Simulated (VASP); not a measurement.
A run of VASP 6.6.1:

Contents of INCAR:

```
ALGO = Normal
EDIFF = 1E-6
ENCUT = 520
GGA = PE
GGA_COMPAT = False
ISIF = 2
ISMEAR = -1
LASPH = True
LCHARG = False
LREAL = Auto
LWAVE = False
NBANDS = 99
NELM = 120
PREC = Accurate
SIGMA = 0.01
```

KPOINTS

```
k-points
0
Gamma
  1 1 1
```

The input POSCAR:

```
B18N18O
1.0
    7.4650312800      0.0000000000      0.0000000000
   -3.7325156400      6.4649067300      0.0000000000
    0.0000000000      0.0000000000      6.4954828800
B N O
18 18 1
Direct
    0.1034850809      0.2194603974      0.2440496002
    0.2176479089      0.1063096544      0.7630827594
    0.1058348691      0.5521264496      0.2212545282
    0.2177973153      0.4397987657      0.7527113981
    0.1144265350      0.8898214994      0.2218474017
    0.2178221618      0.7734001756      0.7622032251
    0.4386000797      0.2193583077      0.2381433419
    0.5510794337      0.1065161539      0.7592473248
    0.4384943035      0.5544683241      0.2440945545
    0.5512891059      0.4399500440      0.7630364195
    0.4396891191      0.8860956916      0.2356553051
    0.5512853770      0.7732558579      0.7712940042
    0.7718620953      0.2182671860      0.2356331359
    0.8843430141      0.1063122840      0.7713227935
    0.7681356585      0.5435317394      0.2218852742
    0.8841987703      0.4397761822      0.7621812098
    0.7694083514      0.8885461523      0.2861106763
    0.8841535806      0.7734419395      0.7755685132
    0.1064145091      0.2173032124      0.7583981193
    0.2161009689      0.1085124704      0.2387991822
    0.1064211460      0.5511787175      0.7520270764
    0.2160793120      0.4418786101      0.2368054890
    0.1073204777      0.8845092805      0.7769967365
    0.2179593068      0.7748985731      0.2145985180
    0.4398477762      0.2177486944      0.7549257062
    0.5491604451      0.1087992495      0.2390538207
    0.4402965855      0.5511869156      0.7583670207
    0.5494474521      0.4418568000      0.2388616872
    0.4401338222      0.8842823630      0.7600312542
    0.5460652010      0.7743811642      0.2535555909
    0.7733152826      0.2174634622      0.7600523458
    0.8835712277      0.1118877704      0.2535183343
    0.7730887396      0.5502797099      0.7769048265
    0.8830588152      0.4400015528      0.2145754251
    0.7730015887      0.8845959020      0.7936735567
    0.8867082105      0.7712579946      0.2306293508
    0.8456860862      0.8122790041      0.4516221587
```

Potentials or basis: VASP PAW PBE potentials, release 64 (B, N, O).

Run with:

```console
$ cat potpaw_PBE.64/B/POTCAR potpaw_PBE.64/N/POTCAR potpaw_PBE.64/O/POTCAR > POTCAR
$ mpirun -np 1 vasp_gam > vasp.out
```

Hardware: 1 thread of Intel Xeon 8481C, on a shared host.

Task: Estimate the wall time of this run.

Result: It took 80 s on 1 thread of Intel Xeon 8481C, on a shared host, peak memory 0.35 GiB. Counts: scf iterations 16, k points 1.
